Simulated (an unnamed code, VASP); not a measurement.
**SbPt in VASP and in the unnamed code**

```
Sb Pt
1.0
     4.13000    0.00000    0.00000
    -2.06500    3.57668    0.00000
     0.00000    0.00000    5.41728
Sb Pt
2 2
Cartesian
  0.0000 2.3845 1.3543
  2.0650 1.1922 4.0630
  0.0000 0.0000 0.0000
  0.0000 0.0000 2.7086
```

Change from the starting cell: zz strain of -1 %, PAW files.

Alike in both runs: task electric field gradients; functional LDA; k mesh 11 × 11 × 8; occupations fermi-dirac, width 0.08 eV; no spin polarisation.

```csv
,VASP,unnamed code
version,VASP 6.6.1,unnamed code
potentials or method,"VASP PAW LDA potentials, release 64 (Sb_d_GW, Pt_sv_GW)","PAW with the unnamed code's default frozen-core files, scalar-relativistic"
plane-wave cutoff (eV),430,420
valence electrons in the cell,66,66
```

The unnamed code gave:

```
size of Vzz on the site where it differs most (V/Å²) : 69.9
```

Task: Which values does VASP return?

Result: Size of Vzz on the site where it differs most (V/Å²): 122.7.

LDA's correlation is that of Perdew and Zunger in VASP and of Perdew and Wang (1992) in the unnamed code.

Spin-orbit coupling is off throughout.

Run times:

- unnamed code: 16 s of wall time on 1 thread of an Arm Neoverse V1, started by `dft run input.yaml --threads 1 --pin off --max-ram 4096MiB --backend cpu --events-out ev --progress --plain --runs-dir out`.

Each run was timed once on a shared host, so it is rough. A run may also have computed things that aren't shown. The unnamed code was a development build.
